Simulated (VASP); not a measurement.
A run of VASP 6.6.1 is set up as follows.

Contents of INCAR:

```
PREC = Accurate
ENCUT = 600
EDIFF = 1E-6
ISMEAR = 0
SIGMA = 0.1
LREAL = False
LASPH = True
NELM = 120
ALGO = Normal
ISIF = 2
LWAVE = False
LCHARG = False
GGA = PE
NBANDS = 12
GGA_COMPAT = False
```

File KPOINTS:

```
Automatic mesh
0
Gamma
  24 24 24
```

POSCAR

```
BO
1.0
    0.0000000000      1.9449482667      1.9449482667
    1.9449482667      0.0000000000      1.9449482667
    1.9449482667      1.9449482667      0.0000000000
B O
1 1
Direct
    0.0000000000      0.0000000000      0.0000000000
    0.5000000000      0.5000000000      0.5000000000
```

Potentials or basis: VASP PAW PBE potentials, release 64 (B, O).

Launch:

```console
$ cat potpaw_PBE.64/B/POTCAR potpaw_PBE.64/O/POTCAR > POTCAR
$ mpirun -np 1 vasp_std > vasp.out
```

Question: What does it give for the pressure?

Answer: -0.4 GPa.

Question: What does it give for the band gap on the k mesh?

Answer: Zero (an odd number of electrons rules out a gap without spin polarisation).

Caveat: an odd number of electrons without spin polarisation forces a metal; a magnetic or distorted state may lie lower.

Time and hardware: the PBE single point behind this (2 atoms in its input) took 54 s of wall time on one MPI rank of Intel Xeon 8481C. The host was shared, so the time is rough.
